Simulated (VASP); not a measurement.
# Ta4O (P4/mmm) in VASP: notebook

Ta4O is run at these levels: PBEsol; tasks: single point.

All numbers are computed with VASP 6.6.1; they aren't measurements. Logs are shortened: lines on timing, memory, paths and dates and some standing lists are left out, and cuts for length are marked.

### 1 The cell of the first run

The structure is tetragonal, space group P4/mmm (No. 123). The conventional cell has a = 3.257 Å, b = 3.257 Å, c = 7.409 Å, α = 90.00°, β = 90.00°, γ = 90.00°. Ta (site symmetry 4/mmm) has 4 O at 2.30 Å and 12 Ta at 3.12 to 3.26 Å within 3.3 Å. Ta (site symmetry 4mm) has 1 O at 2.10 Å and 4 Ta at 2.81 Å within 2.9 Å. Within 3.8 Å of Ta (site symmetry 4/mmm) lie 14 Ta at 2.81 to 3.70 Å. Within 2.8 Å of O (site symmetry 4/mmm) lie 6 Ta at 2.10 to 2.30 Å.

### 2 Single point, PBEsol

Input file INCAR:

```
ALGO = Normal
EDIFF = 1E-6
ENCUT = 520
GGA = PS
ISIF = 2
ISMEAR = 0
LASPH = T
LCHARG = F
LREAL = F
LWAVE = F
NBANDS = 33
NELM = 80
PREC = Accurate
SIGMA = 0.01
```

Input file KPOINTS:

```
k-points
0
Gamma
  12 12 6
```

Input file POSCAR:

```
Ta4O
1.0
    3.2574970000      0.0000000000      0.0000000000
    0.0000000000      3.2574970000      0.0000000000
    0.0000000000      0.0000000000      7.4093410000
Ta O
4 1
Direct
    0.0000000000      0.0000000000      0.5000000000
    0.5000000000      0.5000000000      0.7831580000
    0.5000000000      0.5000000000      0.2168420000
    0.0000000000      0.0000000000      0.0000000000
    0.5000000000      0.5000000000      0.5000000000
```

Potentials or basis: VASP PAW PBE potentials, release 64 (Ta_pv, O).

On the command line:

```console
$ cat potpaw_PBE.64/Ta_pv/POTCAR potpaw_PBE.64/O/POTCAR > POTCAR
$ mpirun -np 1 vasp_std > vasp.out
```

OUTCAR:

```text
EDIFF = 1E-6
   ENCUT = 520
   GGA = PS
   ISIF = 2
   ISMEAR = 0
   LASPH = T
   LREAL = F
   NELM = 80
   PREC = Accurate

 ion  position               nearest neighbor table
   1  0.000  0.000  0.500-   5 2.30   5 2.30   5 2.30   5 2.30   3 3.12   3 3.12   2 3.12   3 3.12
                             2 3.12   2 3.12   3 3.12   2 3.12
   2  0.500  0.500  0.783-   5 2.10   4 2.81   4 2.81   4 2.81   4 2.81   1 3.12   1 3.12   1 3.12
                             1 3.12   3 3.21
   3  0.500  0.500  0.217-   5 2.10   4 2.81   4 2.81   4 2.81   4 2.81   1 3.12   1 3.12   1 3.12
                             1 3.12   2 3.21
   4  0.000  0.000  0.000-   2 2.81   3 2.81   2 2.81   3 2.81   2 2.81   3 2.81   2 2.81   3 2.81

   5  0.500  0.500  0.500-   2 2.10   3 2.10   1 2.30   1 2.30   1 2.30   1 2.30

  LATTYP: Found a simple tetragonal cell.
 ALAT       =     3.2574970000
 C/A-ratio  =     2.2745503680

  Lattice vectors:

 A1 = (   3.2574970000,   0.0000000000,   0.0000000000)
 A2 = (   0.0000000000,   3.2574970000,   0.0000000000)
 A3 = (   0.0000000000,   0.0000000000,   7.4093410000)

Analysis of symmetry for initial positions (statically):
=====================================================================
 Subroutine PRICEL returns:
 Original cell was already a primitive cell.

 Routine SETGRP: Setting up the symmetry group for a
 simple tetragonal supercell.

 Subroutine GETGRP returns: Found 16 space group operations
 (whereof 16 operations were pure point group operations)
 out of a pool of 16 trial point group operations.

The static configuration has the point symmetry D_4h.

Analysis of symmetry for dynamics (positions and initial velocities):
=====================================================================
 Subroutine PRICEL returns:
 Original cell was already a primitive cell.

 Routine SETGRP: Setting up the symmetry group for a
 simple tetragonal supercell.

 Subroutine GETGRP returns: Found 16 space group operations
 (whereof 16 operations were pure point group operations)
 out of a pool of 16 trial point group operations.

The dynamic configuration has the point symmetry D_4h.

 Subroutine INISYM returns: Found 16 space group operations
 (whereof 16 operations are pure point group operations),
 and found     1 'primitive' translations

----------------------------------------------------------------------------------------

                                     Primitive cell

  volume of cell :      78.6226

  direct lattice vectors                    reciprocal lattice vectors
     3.257497000  0.000000000  0.000000000     0.306984166  0.000000000  0.000000000
     0.000000000  3.257497000  0.000000000     0.000000000  0.306984166  0.000000000
     0.000000000  0.000000000  7.409341000     0.000000000  0.000000000  0.134964769

  length of vectors
     3.257497000  3.257497000  7.409341000     0.306984166  0.306984166  0.134964769

  position of ions in fractional coordinates (direct lattice)
     0.000000000  0.000000000  0.500000000
     0.500000000  0.500000000  0.783158000
     0.500000000  0.500000000  0.216842000
     0.000000000  0.000000000  0.000000000
     0.500000000  0.500000000  0.500000000

  ion indices of the primitive-cell ions
   primitive index   ion index
                 1           1
                 2           2
                 3           3
                 4           4
                 5           5

----------------------------------------------------------------------------------------

 KPOINTS: k-points

Automatic generation of k-mesh.
 Grid dimensions read from file:
 generate k-points for:   12   12    6

 Generating k-lattice:

  Cartesian coordinates                     Fractional coordinates (reciprocal lattice)
     0.025582014  0.000000000  0.000000000     0.083333333  0.000000000  0.000000000
     0.000000000  0.025582014  0.000000000     0.000000000  0.083333333  0.000000000
     0.000000000  0.000000000  0.022494128     0.000000000  0.000000000  0.166666667

  Length of vectors
     0.025582014  0.025582014  0.022494128

  Shift w.r.t. Gamma in fractional coordinates (k-lattice)
     0.000000000  0.000000000  0.000000000

 Subroutine IBZKPT returns following result:
 ===========================================

 Found    112 irreducible k-points:

 Following reciprocal coordinates:
            Coordinates               Weight
  0.000000  0.000000  0.000000      1.000000
  0.083333  0.000000  0.000000      4.000000
  0.166667  0.000000  0.000000      4.000000
  0.250000  0.000000  0.000000      4.000000
  0.333333  0.000000  0.000000      4.000000
  0.416667  0.000000  0.000000      4.000000
[... 16 lines left out ...]
  0.333333  0.333333  0.000000      4.000000
  0.416667  0.333333  0.000000      8.000000
 [... further k-points ...]
   k-points           NKPTS =    112   k-points in BZ     NKDIM =    112   number of bands    NBANDS=     33
   number of dos      NEDOS =    301   number of ions     NIONS =      5
   total plane-waves  NPLWV =  32256
   dimension x,y,z NGX =    24 NGY =   24 NGZ =   56
   dimension x,y,z NGXF=    48 NGYF=   48 NGZF=  112
   ions per type =               4   1
   NGX,Y,Z   is equivalent  to a cutoff of  12.25, 12.25, 12.56 a.u.
   NGXF,Y,Z  is equivalent  to a cutoff of  24.50, 24.50, 25.13 a.u.
 SYSTEM =  unknown system
   PREC   = accura    normal or accurate (medium, high low for compatibility)
   ISTART =      0    job   : 0-new  1-cont  2-samecut
   ICHARG =      2    charge: 1-file 2-atom 10-const
   ISPIN  =      1    spin polarized calculation?
   LNONCOLLINEAR =      F non collinear calculations
   LSORBIT =      F    spin-orbit coupling
   LASPH  =      T    aspherical Exc in radial PAW
   ENCUT  =  520.0 eV  38.22 Ry    6.18 a.u.   6.06  6.06 13.78*2*pi/ulx,y,z
   NELM   =     80;   NELMIN=  2; NELMDL= -5     # of ELM steps
   EDIFF  = 0.1E-05   stopping-criterion for ELM
   LREAL  =      F    real-space projection
   EDIFFG = 0.1E-04   stopping-criterion for IOM
   NSW    =      0    number of steps for IOM
   IBRION =     -1    ionic relax: 0-MD 1-quasi-New 2-CG
   NFREE  =      0    steps in history (QN), initial steepest desc. (CG)
   ISIF   =      2    stress and relaxation
   ISYM   =      2    0-nonsym 1-usesym 2-fastsym
   POTIM  = 0.5000    time-step for ionic-motion
   TEBEG  =    0.0;   TEEND  =   0.0 temperature during run
   PSTRESS=    0.0 pullay stress
   NELECT =      50.0000    total number of electrons
   NUPDOWN=      -1.0000    fix difference up-down
   EMIN   =  10.00;   EMAX   =-10.00  energy-range for DOS
   EFERMI =   0.00;   METHOD = LEGACY
   ISMEAR =     0;   SIGMA  =   0.01  broadening in eV -4-tet -1-fermi 0-gaus
   EFERMI_NEDOS =   21; number of points for ismear=-14 and -15
   IALGO  =     38    algorithm
   IMIX   =      4    mixing-type and parameters
     AMIX     =   0.40;   BMIX     =  1.00
     AMIX_MAG =   1.60;   BMIX_MAG =  1.00
  volume/ion in A,a.u.               =      15.72       106.11
  Fermi-wavevector in a.u.,A,eV,Ry     =   1.407826  2.660405 26.966391  1.981974
  Thomas-Fermi vector in A             =   2.530046
   LORBIT       =      0    0 simple, 1 ext, 2 COOP (PROOUT), +10 PAW based schemes
   GGA     = PS    functional components
   LHFCALC =     F    Hartree Fock is set to
   AEXX    =    0.0000 exact exchange contribution
   IVDW    =     0    specifies the selected vdW correction
   LEPSILON=     F    determine dielectric tensor
   LRPA    =     F    only Hartree local field effects (RPA)
 non-spin polarized calculation
 Gauss-broadening in eV      SIGMA  =   0.01
  energy-cutoff  :      520.00
  volume of cell :       78.62
 maximum number of plane-waves:      2144
   NGX = 13   NGY = 13   NGZ = 27

 number of electron      50.0000004 magnetization

 Free energy of the ion-electron system (eV)
  ---------------------------------------------------
  ext. energy  EPLUGINS =         0.00000000
  ---------------------------------------------------
  free energy    TOTEN  =       -58.49538625 eV

  energy without entropy =      -58.49534778  energy(sigma->0) =      -58.49536702

 E-fermi :   6.2294     XC(G=0): -12.7297

 val. band max:        6.2236912376   @ k =   0.0833   0.0000   0.0000
 cond. band min:       6.2422531571   @ k =   0.3333   0.0000   0.0000
 fundamental gap:      0.0185619195
 Fermi energy:         6.2294165519

 k-point     1 :       0.0000    0.0000    0.0000
  band No.  band energies     occupation
      1     -29.2778      2.00000
      2     -29.2778      2.00000
      3     -28.9145      2.00000
      4     -28.3528      2.00000
      5     -28.2271      2.00000
      6     -28.0147      2.00000
[... 25 lines left out ...]
     32       7.9205      0.00000
     33       8.6788      0.00000

 k-point     2 :       0.0833    0.0000    0.0000
  band No.  band energies     occupation
      1     -29.3038      2.00000
      2     -29.2749      2.00000
      3     -28.9107      2.00000
      4     -28.3613      2.00000
      5     -28.2328      2.00000
      6     -28.0164      2.00000
[... 25 lines left out ...]
     32       8.3947      0.00000
     33       8.9473      0.00000

 k-point     3 :       0.1667    0.0000    0.0000
  band No.  band energies     occupation
      1     -29.3731      2.00000
      2     -29.2668      2.00000
      3     -28.9013      2.00000
      4     -28.3834      2.00000
      5     -28.2487      2.00000
      6     -28.0253      2.00000
[... 25 lines left out ...]
     32       8.8422      0.00000
     33       9.3601      0.00000

 k-point     4 :       0.2500    0.0000    0.0000
  band No.  band energies     occupation
      1     -29.4641      2.00000
      2     -29.2558      2.00000
      3     -28.8917      2.00000
      4     -28.4110      2.00000
      5     -28.2695      2.00000
      6     -28.0480      2.00000
[... 25 lines left out ...]
     32       8.8706      0.00000
     33       9.6043      0.00000

 k-point     5 :       0.3333    0.0000    0.0000
  band No.  band energies     occupation
      1     -29.5516      2.00000
      2     -29.2448      2.00000
      3     -28.8873      2.00000
      4     -28.4350      2.00000
      5     -28.2851      2.00000
      6     -28.0852      2.00000
[... 604 lines left out ...]
 k-point    22 :       0.5000    0.2500    0.0000
  band No.  band energies     occupation
      1     -29.5742      2.00000
      2     -29.3769      2.00000
      3     -28.8454      2.00000
      4     -28.4281      2.00000
      5     -28.2263      2.00000
      6     -28.2063      2.00000
[... 25 lines left out ...]
     32      10.0785      0.00000
     33      10.2723      0.00000

 k-point    23 :       0.3333    0.3333    0.0000
  band No.  band energies     occupation
      1     -29.4892      2.00000
      2     -29.4556      2.00000
      3     -28.8394      2.00000
      4     -28.3904      2.00000
      5     -28.2474      2.00000
      6     -28.1712      2.00000
[... 25 lines left out ...]
     32       9.7561      0.00000
     33      10.3359      0.00000

 k-point    24 :       0.4167    0.3333    0.0000
  band No.  band energies     occupation
      1     -29.5262      2.00000
      2     -29.4521      2.00000
      3     -28.8282      2.00000
      4     -28.3980      2.00000
      5     -28.2698      2.00000
      6     -28.1548      2.00000
[... 25 lines left out ...]
     32      10.2030      0.00000
     33      10.4531      0.00000

 [... further k-points ...]

------------------------ aborting loop because EDIFF is reached ----------------------------------------

  FORCE on cell =-STRESS in cart. coord.  units (eV):
  Direction    XX          YY          ZZ          XY          YZ          ZX
  --------------------------------------------------------------------------------------
  -------------------------------------------------------------------------------------
  Total       -3.8094394     -3.8094394     -4.0045125     -0.0000000      0.0000000      0.0000000
  in kB      -77.6290061    -77.6290061    -81.6042171     -0.0000000      0.0000000      0.0000000
  external PRESSURE =     -78.9540764 kB  Pullay stress =       0.0000000 kB

 VOLUME and BASIS-vectors are now :
 -----------------------------------------------------------------------------
  energy-cutoff  :      520.00
  volume of cell :       78.62
      direct lattice vectors                 reciprocal lattice vectors
     3.257497000  0.000000000  0.000000000     0.306984166  0.000000000  0.000000000
     0.000000000  3.257497000  0.000000000     0.000000000  0.306984166  0.000000000
     0.000000000  0.000000000  7.409341000     0.000000000  0.000000000  0.134964769

 POSITION                                       TOTAL-FORCE (eV/Angst)
 -----------------------------------------------------------------------------------
      0.00000      0.00000      3.70467         0.000000      0.000000      0.000000
      1.62875      1.62875      5.80268         0.000000     -0.000000     -0.044309
      1.62875      1.62875      1.60666         0.000000      0.000000      0.044309
      0.00000      0.00000      0.00000         0.000000      0.000000      0.000000
      1.62875      1.62875      3.70467         0.000000      0.000000      0.000000
 -----------------------------------------------------------------------------------
    total drift:                                0.000000     -0.000000      0.000000

  FREE ENERGIE OF THE ION-ELECTRON SYSTEM (eV)
  ---------------------------------------------------
  free  energy   TOTEN  =       -58.4953862546 eV

  energy  without entropy=      -58.4953477804  energy(sigma->0) =      -58.49536702
```

Run time: 100 s. Hardware: 1 thread of AMD EPYC 9R45 (Zen 5), shared host; peak memory 0.31 GiB.

What came out:

- Free energy: -58.4954 eV
- Pressure: -7.9 GPa
- Largest force: 0.044 eV/Å
- Band gap on the k mesh: zero (bands 25 and 26 overlap by 0.98 eV)

Forces on the atoms (eV/Å):
```
Ta   0.000  0.000  0.000
Ta   0.000  0.000 -0.044
Ta   0.000  0.000  0.044
Ta   0.000  0.000  0.000
O    0.000  0.000  0.000
```

Caveat: the cell stands under tension; the PAW data sets were made with another functional, which shifts forces and pressure a little; spin-orbit coupling is left out, which moves the levels of the heavy elements.

(Continued in part 2 of 2.)
